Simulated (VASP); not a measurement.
# W (Im-3m) in VASP: notebook

The runs below take W through single point, with LDA.

Everything below comes from runs of VASP 6.6.1. Logs are shortened: lines on timing, memory, paths and dates and some standing lists are left out, and cuts for length are marked.

## 1. The cell of the first run

Symmetry: Im-3m, No. 229, cubic system. Conventional cell: a = 3.135 Å, b = 3.135 Å, c = 3.135 Å, α = 90.00°, β = 90.00°, γ = 90.00°. W (site symmetry m-3m) has 14 W at 2.71 to 3.13 Å within 3.6 Å.

## 2. Single point, LDA

Input file INCAR:

```
ALGO = Normal
EDIFF = 1E-6
ENCUT = 500
GGA = CA
GGA_COMPAT = False
ISIF = 2
ISMEAR = 0
LASPH = True
LCHARG = True
LELF = True
LREAL = False
LVHAR = True
LWAVE = False
NBANDS = 13
NELM = 120
PREC = Accurate
SIGMA = 0.1
```

Input file KPOINTS:

```
k-points
0
Gamma
  16 16 16
```

Input file POSCAR:

```
W
1.0
   -1.5674501435      1.5674501435      1.5674501435
    1.5674501435     -1.5674501435      1.5674501435
    1.5674501435      1.5674501435     -1.5674501435
W
1
Direct
    0.0000000000      0.0000000000      0.0000000000
```

Potentials or basis: VASP PAW LDA potentials, release 64 (W_sv).

Launch:

```console
$ cat potpaw_LDA.64/W_sv/POTCAR > POTCAR
$ mpirun -np 1 vasp_std > vasp.out
```

OUTCAR:

```text
EDIFF = 1E-6
   ENCUT = 500
   GGA = CA
   ISIF = 2
   ISMEAR = 0
   LASPH = True
   LREAL = False
   NELM = 120
   PREC = Accurate

 ion  position               nearest neighbor table
   1  0.000  0.000  0.000-

  LATTYP: Found a body centered cubic cell.
 ALAT       =     3.1349002870

  Lattice vectors:

 A1 = (  -1.5674501435,   1.5674501435,   1.5674501435)
 A2 = (   1.5674501435,  -1.5674501435,   1.5674501435)
 A3 = (   1.5674501435,   1.5674501435,  -1.5674501435)

Analysis of symmetry for initial positions (statically):
=====================================================================
 Subroutine PRICEL returns:
 Original cell was already a primitive cell.

 Routine SETGRP: Setting up the symmetry group for a
 body centered cubic supercell.

 Subroutine GETGRP returns: Found 48 space group operations
 (whereof 48 operations were pure point group operations)
 out of a pool of 48 trial point group operations.

The static configuration has the point symmetry O_h .

Analysis of symmetry for dynamics (positions and initial velocities):
=====================================================================
 Subroutine PRICEL returns:
 Original cell was already a primitive cell.

 Routine SETGRP: Setting up the symmetry group for a
 body centered cubic supercell.

 Subroutine GETGRP returns: Found 48 space group operations
 (whereof 48 operations were pure point group operations)
 out of a pool of 48 trial point group operations.

The dynamic configuration has the point symmetry O_h .

 Subroutine INISYM returns: Found 48 space group operations
 (whereof 48 operations are pure point group operations),
 and found     1 'primitive' translations

----------------------------------------------------------------------------------------

                                     Primitive cell

  volume of cell :      15.4043

  direct lattice vectors                    reciprocal lattice vectors
    -1.567450143  1.567450143  1.567450143     0.000000000  0.318989412  0.318989412
     1.567450143 -1.567450143  1.567450143     0.318989412  0.000000000  0.318989412
     1.567450143  1.567450143 -1.567450143     0.318989412  0.318989412  0.000000000

  length of vectors
     2.714903287  2.714903287  2.714903287     0.451119153  0.451119153  0.451119153

  position of ions in fractional coordinates (direct lattice)
     0.000000000  0.000000000  0.000000000

  ion indices of the primitive-cell ions
   primitive index   ion index
                 1           1

----------------------------------------------------------------------------------------

 KPOINTS: k-points

Automatic generation of k-mesh.
 Grid dimensions read from file:
 generate k-points for:   16   16   16

 Generating k-lattice:

  Cartesian coordinates                     Fractional coordinates (reciprocal lattice)
     0.000000000  0.019936838  0.019936838     0.062500000  0.000000000  0.000000000
     0.019936838  0.000000000  0.019936838     0.000000000  0.062500000  0.000000000
     0.019936838  0.019936838  0.000000000     0.000000000  0.000000000  0.062500000

  Length of vectors
     0.028194947  0.028194947  0.028194947

  Shift w.r.t. Gamma in fractional coordinates (k-lattice)
     0.000000000  0.000000000  0.000000000

 Subroutine IBZKPT returns following result:
 ===========================================

 Found    145 irreducible k-points:

 Following reciprocal coordinates:
            Coordinates               Weight
  0.000000  0.000000  0.000000      1.000000
  0.062500  0.000000  0.000000     12.000000
  0.125000  0.000000  0.000000     12.000000
  0.187500  0.000000  0.000000     12.000000
  0.250000  0.000000  0.000000     12.000000
  0.312500  0.000000  0.000000     12.000000
[... 16 lines left out ...]
  0.187500  0.187500  0.000000     24.000000
  0.250000  0.187500  0.000000     48.000000
 [... further k-points ...]
   k-points           NKPTS =    145   k-points in BZ     NKDIM =    145   number of bands    NBANDS=     13
   number of dos      NEDOS =    301   number of ions     NIONS =      1
   total plane-waves  NPLWV =   8000
   dimension x,y,z NGX =    20 NGY =   20 NGZ =   20
   dimension x,y,z NGXF=    40 NGYF=   40 NGZF=   40
   ions per type =               1
   NGX,Y,Z   is equivalent  to a cutoff of  12.25, 12.25, 12.25 a.u.
   NGXF,Y,Z  is equivalent  to a cutoff of  24.49, 24.49, 24.49 a.u.
 SYSTEM =  unknown system
   PREC   = accura    normal or accurate (medium, high low for compatibility)
   ISTART =      0    job   : 0-new  1-cont  2-samecut
   ICHARG =      2    charge: 1-file 2-atom 10-const
   ISPIN  =      1    spin polarized calculation?
   LNONCOLLINEAR =      F non collinear calculations
   LSORBIT =      F    spin-orbit coupling
   LASPH  =      T    aspherical Exc in radial PAW
   ENCUT  =  500.0 eV  36.75 Ry    6.06 a.u.   4.95  4.95  4.95*2*pi/ulx,y,z
   NELM   =    120;   NELMIN=  2; NELMDL= -5     # of ELM steps
   EDIFF  = 0.1E-05   stopping-criterion for ELM
   LREAL  =      F    real-space projection
   EDIFFG = 0.1E-04   stopping-criterion for IOM
   NSW    =      0    number of steps for IOM
   IBRION =     -1    ionic relax: 0-MD 1-quasi-New 2-CG
   NFREE  =      0    steps in history (QN), initial steepest desc. (CG)
   ISIF   =      2    stress and relaxation
   ISYM   =      2    0-nonsym 1-usesym 2-fastsym
   POTIM  = 0.5000    time-step for ionic-motion
   TEBEG  =    0.0;   TEEND  =   0.0 temperature during run
   PSTRESS=    0.0 pullay stress
   NELECT =      14.0000    total number of electrons
   NUPDOWN=      -1.0000    fix difference up-down
   EMIN   =  10.00;   EMAX   =-10.00  energy-range for DOS
   EFERMI =   0.00;   METHOD = LEGACY
   ISMEAR =     0;   SIGMA  =   0.10  broadening in eV -4-tet -1-fermi 0-gaus
   EFERMI_NEDOS =   21; number of points for ismear=-14 and -15
   IALGO  =     38    algorithm
   IMIX   =      4    mixing-type and parameters
     AMIX     =   0.40;   BMIX     =  1.00
     AMIX_MAG =   1.60;   BMIX_MAG =  1.00
  volume/ion in A,a.u.               =      15.40       103.95
  Fermi-wavevector in a.u.,A,eV,Ry     =   1.585759  2.996649 34.213628  2.514631
  Thomas-Fermi vector in A             =   2.685174
   LORBIT       =      0    0 simple, 1 ext, 2 COOP (PROOUT), +10 PAW based schemes
   GGA     = CA    functional components
   LHFCALC =     F    Hartree Fock is set to
   AEXX    =    0.0000 exact exchange contribution
   IVDW    =     0    specifies the selected vdW correction
   LEPSILON=     F    determine dielectric tensor
   LRPA    =     F    only Hartree local field effects (RPA)
 non-spin polarized calculation
 Gauss-broadening in eV      SIGMA  =   0.10
  energy-cutoff  :      500.00
  volume of cell :       15.40
 maximum number of plane-waves:       403
   NGX =  9   NGY =  9   NGZ =  9

 number of electron      14.0000004 magnetization

 Free energy of the ion-electron system (eV)
  ---------------------------------------------------
  ext. energy  EPLUGINS =         0.00000000
  ---------------------------------------------------
  free energy    TOTEN  =       -14.11014378 eV

  energy without entropy =      -14.10734840  energy(sigma->0) =      -14.10874609

 E-fermi :  11.7701     XC(G=0): -13.9908

 val. band max:       11.7602406336   @ k =  -0.2500   0.2500   0.1250
 cond. band min:      11.7701198802   @ k =  -0.3125   0.3125   0.1875
 fundamental gap:      0.0098792466
 Fermi energy:        11.7701020310

 k-point     1 :       0.0000    0.0000    0.0000
  band No.  band energies     occupation
      1     -61.9713      2.00000
      2     -25.7334      2.00000
      3     -25.7334      2.00000
      4     -25.7334      2.00000
      5       2.0406      2.00000
      6      10.4308      2.00000
      7      10.4308      2.00000
      8      10.4308      2.00000
      9      13.9968      0.00000
     10      13.9968      0.00000
     11      26.3790      0.00000
     12      26.3790      0.00000
     13      26.3790      0.00000

 k-point     2 :       0.0625    0.0000    0.0000
  band No.  band energies     occupation
      1     -61.9654      2.00000
      2     -25.7931      2.00000
      3     -25.7518      2.00000
      4     -25.7337      2.00000
      5       2.2377      2.00000
      6      10.3111      2.00000
      7      10.4045      2.00000
      8      10.6212      2.00000
      9      13.8048      0.00000
     10      13.9978      0.00000
     11      26.5486      0.00000
     12      26.7113      0.00000
     13      26.8705      0.00000

 k-point     3 :       0.1250    0.0000    0.0000
  band No.  band energies     occupation
      1     -61.9485      2.00000
      2     -25.9607      2.00000
      3     -25.8040      2.00000
      4     -25.7347      2.00000
      5       2.7987      2.00000
      6       9.9875      2.00000
      7      10.2832      2.00000
      8      11.1842      2.00000
      9      13.4349      0.00000
     10      14.0129      0.00000
     11      26.9540      0.00000
     12      27.6700      0.00000
     13      28.0770      0.00000
[... 305 lines left out ...]
 k-point    23 :       0.1875    0.1875    0.0000
  band No.  band energies     occupation
      1     -61.8560      2.00000
      2     -26.7239      2.00000
      3     -26.0840      2.00000
      4     -25.8394      2.00000
      5       5.8050      2.00000
      6       8.7629      2.00000
      7       9.1656      2.00000
      8      13.0252      0.00000
      9      14.8020      0.00000
     10      15.6159      0.00000
     11      26.0087      0.00000
     12      28.3711      0.00000
     13      30.7963      0.00000

 k-point    24 :       0.2500    0.1875    0.0000
  band No.  band energies     occupation
      1     -61.8323      2.00000
      2     -26.8665      2.00000
      3     -26.2051      2.00000
      4     -25.8586      2.00000
      5       6.3376      2.00000
      6       8.4953      2.00000
      7       9.4066      2.00000
      8      13.3062      0.00000
      9      14.9041      0.00000
     10      17.2724      0.00000
     11      24.5870      0.00000
     12      27.3898      0.00000
     13      29.3460      0.00000

 [... further k-points ...]

------------------------ aborting loop because EDIFF is reached ----------------------------------------

  FORCE on cell =-STRESS in cart. coord.  units (eV):
  Direction    XX          YY          ZZ          XY          YZ          ZX
  --------------------------------------------------------------------------------------
  -------------------------------------------------------------------------------------
  Total        0.1832511      0.1832511      0.1832511      0.0000000      0.0000000     -0.0000000
  in kB       19.0596958     19.0596958     19.0596958      0.0000000      0.0000000     -0.0000000
  external PRESSURE =      19.0596958 kB  Pullay stress =       0.0000000 kB

 VOLUME and BASIS-vectors are now :
 -----------------------------------------------------------------------------
  energy-cutoff  :      500.00
  volume of cell :       15.40
      direct lattice vectors                 reciprocal lattice vectors
    -1.567450143  1.567450143  1.567450143     0.000000000  0.318989412  0.318989412
     1.567450143 -1.567450143  1.567450143     0.318989412  0.000000000  0.318989412
     1.567450143  1.567450143 -1.567450143     0.318989412  0.318989412  0.000000000

 POSITION                                       TOTAL-FORCE (eV/Angst)
 -----------------------------------------------------------------------------------
      0.00000      0.00000      0.00000         0.000000     -0.000000      0.000000
 -----------------------------------------------------------------------------------
    total drift:                                0.000000     -0.000000      0.000000

  FREE ENERGIE OF THE ION-ELECTRON SYSTEM (eV)
  ---------------------------------------------------
  free  energy   TOTEN  =       -14.1101437824 eV

  energy  without entropy=      -14.1073484050  energy(sigma->0) =      -14.10874609
```

Wall time 25 s (1 thread of Intel Xeon 8481C, shared host); peak memory 0.14 GiB.

Results:

```
Free energy            : -14.1101 eV
Pressure               : 1.9 GPa
Band gap on the k mesh : zero (bands 7 and 8 overlap by 6.67 eV)
```

Caveat: spin-orbit coupling is left out, which moves the levels of the heavy elements.

## 3. Single point, LDA

Input file INCAR:

```
SYSTEM = W
ALGO = Normal
EDIFF = 1E-6
ENCUT = 500
GGA_COMPAT = .False.
ISIF = 2
ISMEAR = -1
LASPH = .True.
LCHARG = .True.
LELF = .True.
LREAL = .False.
LVHAR = .True.
LWAVE = .False.
NBANDS = 13
NELM = 120
PREC = Accurate
SIGMA = 0.15
```

Input file KPOINTS:

```
k-points
0
Gamma
  16 16 16
  0 0 0
```

Input file POSCAR:

```
W
1.0
   -1.5676742044      1.5676742044      1.5676742044
    1.5676742044     -1.5676742044      1.5676742044
    1.5676742044      1.5676742044     -1.5676742044
W
1
Direct
    0.0000000000      0.0000000000      0.0000000000
```

Potentials or basis: VASP PAW LDA potentials, release 64 (W_sv).

Launch:

```console
$ cat potpaw_LDA.64/W_sv/POTCAR > POTCAR
$ mpirun -np 1 vasp_std > vasp.out
```

OUTCAR:

```text
SYSTEM = W
   EDIFF = 1E-6
   ENCUT = 500
   ISIF = 2
   ISMEAR = -1
   LASPH = .True.
   LREAL = .False.
   NELM = 120
   PREC = Accurate

 ion  position               nearest neighbor table
   1  0.000  0.000  0.000-

  LATTYP: Found a body centered cubic cell.
 ALAT       =     3.1353484088

  Lattice vectors:

 A1 = (  -1.5676742044,   1.5676742044,   1.5676742044)
 A2 = (   1.5676742044,  -1.5676742044,   1.5676742044)
 A3 = (   1.5676742044,   1.5676742044,  -1.5676742044)

Analysis of symmetry for initial positions (statically):
=====================================================================
 Subroutine PRICEL returns:
 Original cell was already a primitive cell.

 Routine SETGRP: Setting up the symmetry group for a
 body centered cubic supercell.

 Subroutine GETGRP returns: Found 48 space group operations
 (whereof 48 operations were pure point group operations)
 out of a pool of 48 trial point group operations.

The static configuration has the point symmetry O_h .

Analysis of symmetry for dynamics (positions and initial velocities):
=====================================================================
 Subroutine PRICEL returns:
 Original cell was already a primitive cell.

 Routine SETGRP: Setting up the symmetry group for a
 body centered cubic supercell.

 Subroutine GETGRP returns: Found 48 space group operations
 (whereof 48 operations were pure point group operations)
 out of a pool of 48 trial point group operations.

The dynamic configuration has the point symmetry O_h .

 Subroutine INISYM returns: Found 48 space group operations
 (whereof 48 operations are pure point group operations),
 and found     1 'primitive' translations

----------------------------------------------------------------------------------------

                                     Primitive cell
[... 113 lines left out ...]
   LORBIT       =      0    0 simple, 1 ext, 2 COOP (PROOUT), +10 PAW based schemes
   GGA     = CA    functional components
   LHFCALC =     F    Hartree Fock is set to
   AEXX    =    0.0000 exact exchange contribution
   IVDW    =     0    specifies the selected vdW correction
   LEPSILON=     F    determine dielectric tensor
   LRPA    =     F    only Hartree local field effects (RPA)
 non-spin polarized calculation
  energy-cutoff  :      500.00
  volume of cell :       15.41
 maximum number of plane-waves:       403
   NGX =  9   NGY =  9   NGZ =  9

 number of electron      14.0000004 magnetization

 Free energy of the ion-electron system (eV)
  ---------------------------------------------------
  ext. energy  EPLUGINS =         0.00000000
  ---------------------------------------------------
  free energy    TOTEN  =       -14.12544928 eV

  energy without entropy =      -14.09234240  energy(sigma->0) =      -14.10889584

 E-fermi :  11.7250     XC(G=0): -13.9881

 val. band max:       11.7155590371   @ k =  -0.1250   0.1875   0.0625
 cond. band min:      11.7548085805   @ k =  -0.2500   0.2500   0.1250
 fundamental gap:      0.0392495434
 Fermi energy:        11.7250335734

 k-point     1 :       0.0000    0.0000    0.0000
  band No.  band energies     occupation
      1     -61.9763      2.00000
      2     -25.7392      2.00000
      3     -25.7392      2.00000
      4     -25.7392      2.00000
      5       2.0364      2.00000
      6      10.4261      1.99965
      7      10.4261      1.99965
      8      10.4261      1.99965
      9      13.9902      0.00000
     10      13.9902      0.00000
     11      26.3715      0.00000
     12      26.3715      0.00000
     13      26.3715      0.00000
[... 354 lines left out ...]
  band No.  band energies     occupation
      1     -61.8375      2.00000
      2     -26.8709      2.00000
      3     -26.2103      2.00000
      4     -25.8643      2.00000
      5       6.3330      2.00000
      6       8.4911      2.00000
      7       9.4013      2.00000
      8      13.3000      0.00006
      9      14.8968      0.00000
     10      17.2637      0.00000
     11      24.5759      0.00000
     12      27.3787      0.00000
     13      29.3337      0.00000

 [... further k-points ...]

------------------------ aborting loop because EDIFF is reached ----------------------------------------

  FORCE on cell =-STRESS in cart. coord.  units (eV):
  Direction    XX          YY          ZZ          XY          YZ          ZX
  --------------------------------------------------------------------------------------
  -------------------------------------------------------------------------------------
  Total        0.1818512      0.1818512      0.1818512     -0.0000000     -0.0000000      0.0000000
  in kB       18.9059870     18.9059870     18.9059870     -0.0000000     -0.0000000      0.0000000
  external PRESSURE =      18.9059870 kB  Pullay stress =       0.0000000 kB

 VOLUME and BASIS-vectors are now :
 -----------------------------------------------------------------------------
  energy-cutoff  :      500.00
  volume of cell :       15.41
      direct lattice vectors                 reciprocal lattice vectors
    -1.567674204  1.567674204  1.567674204     0.000000000  0.318943820  0.318943820
     1.567674204 -1.567674204  1.567674204     0.318943820  0.000000000  0.318943820
     1.567674204  1.567674204 -1.567674204     0.318943820  0.318943820  0.000000000

 POSITION                                       TOTAL-FORCE (eV/Angst)
 -----------------------------------------------------------------------------------
      0.00000      0.00000      0.00000         0.000000      0.000000      0.000000
 -----------------------------------------------------------------------------------
    total drift:                                0.000000     -0.000000      0.000000

  FREE ENERGIE OF THE ION-ELECTRON SYSTEM (eV)
  ---------------------------------------------------
  free  energy   TOTEN  =       -14.1254492781 eV

  energy  without entropy=      -14.0923423950  energy(sigma->0) =      -14.10889584
```

Wall time 14 s (1 thread of Intel Xeon (Emerald Rapids), shared host); peak memory 0.14 GiB.

What came out:

```
Free energy            : -14.1254 eV
Pressure               : 1.9 GPa
Band gap on the k mesh : zero (bands 7 and 8 overlap by 6.66 eV)
```

Levels at points of the mesh, in eV from the Fermi level:
```
           k point  band 4  band 5  band 6  band 7  band 8  band 9  band 10  band 11
(0.00, 0.00, 0.00)  -37.46   -9.69   -1.30   -1.30   -1.30    2.27     2.27    14.65
(0.50, 0.00, 0.00)  -37.47   -6.43   -3.71    0.95    2.19    3.18     6.40    11.56
(0.50, 0.50, 0.50)  -38.47   -6.07   -6.07    5.36    5.36    5.36     8.60     8.60
```

Caveat: spin-orbit coupling is left out, which moves the levels of the heavy elements.

The gap in the log of VASP goes by the Fermi energy; the results here count the filled bands.